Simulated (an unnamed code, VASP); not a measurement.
BeH2: VASP beside the unnamed code

```
Be H
1.0
     4.37686    0.00000    0.00000
    -2.18843    3.79047    0.00000
     0.00000    0.00000    4.71852
Be H
3 6
Direct
  0.00000 0.50000 0.33333
  0.50000 0.50000 0.66667
  0.50000 0.00000 0.00000
  0.80776 0.61553 0.50000
  0.19224 0.38447 0.50000
  0.80776 0.19224 0.16667
  0.19224 0.80776 0.16667
  0.38447 0.19224 0.83333
  0.61553 0.80776 0.83333
```

Alike in both runs: functional PBE; k mesh 6 × 6 × 6; occupations gaussian, width 0.02 eV; no spin polarisation.

The unnamed code relaxed the structure, and its values are those at the end. VASP's run is a single point on that final structure, the one shown.

|  | VASP | unnamed code |
| --- | --- | --- |
| version | VASP 6.6.1 | unnamed code |
| potentials or method | VASP PAW PBE potentials, release 64 (Be, H), cutoff 520 eV | scalar-relativistic, plane waves, PAW |
| valence electrons in the cell | 12 | 12 |

|  | VASP | unnamed code | unnamed code less VASP |
| --- | --- | --- | --- |
| gap on the k mesh at the Fermi level (eV) | 6.00 | 6.00 | +0.006 |
| least direct gap on the mesh (eV) | 6.59 | 6.60 | +0.006 |
| pressure (GPa) | 0.0 | 0.0 | +0.05 |

How long it took:

|  | VASP | unnamed code |
| --- | --- | --- |
| wall time | not given | 7 s |
| run on | 1 core | 1 thread |
| processor | Intel Xeon Platinum 8375C (Ice Lake) | Intel Xeon Platinum 8488C (Sapphire Rapids) |
| launch command | `mpirun -np 1 vasp_std > vasp.out` | `dft run input.yaml --threads 1 --pin off --max-ram 2560MiB --backend cpu --events-out ev --progress --plain --runs-dir out` |

Each run was timed once on a host shared with other jobs, which can slow it. The unnamed code's time covers its whole relaxation, of 3 steps. The unnamed code was a development build. These times show the scale of the cost.
